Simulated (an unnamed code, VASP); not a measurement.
# TePb: VASP beside the unnamed code

```
Te Pb
1.0
     3.17496    3.17496    0.00000
    -3.17496    3.17496    0.00000
     0.00000    3.17496    3.19175
Te Pb
1 1
Direct
  0.50000 0.50000 0.00000
  0.00000 0.00000 0.00000
```

Change from the starting cell: film at in-plane strain -0.005.

Alike in both runs: task single point; functional LDA; k mesh 6 × 6 × 6; no spin polarisation.

|  | VASP | unnamed code |
| --- | --- | --- |
| version | VASP 6.6.1 | unnamed code |
| potentials or method | VASP PAW LDA potentials, release 64 (Te, Pb_d), cutoff 500 eV | all-electron LAPW, scalar-relativistic |
| occupations | gaussian, width 0.01 eV | fixed |

|  | VASP | unnamed code | unnamed code less VASP |
| --- | --- | --- | --- |
| gap on the k mesh at the Fermi level (eV) | 0.53 | 0.54 | +0.013 |
| pressure (GPa) | 0.6 | 0.5 | -0.07 |
| traceless stress, the component that is largest in VASP (GPa) | -0.48 | -0.48 | +0.004 |

LDA's correlation is that of Perdew and Zunger in VASP and of Perdew and Wang (1992) in the unnamed code. The unnamed code ran all-electron here, and VASP with PAW potentials.

Spin-orbit coupling is off throughout.

How long it took:

- unnamed code: 11 s of wall time on 1 thread of an Intel Xeon Platinum 8488C (Sapphire Rapids), started by `dft run input.yaml --threads 1 --pin off --max-ram 3072MiB --backend cpu --events-out ev --progress --plain --runs-dir out`.

Each run was timed once on a shared host, so it is rough. A time includes anything else that the run computed. The unnamed code was a development build. These times show the scale of the cost.
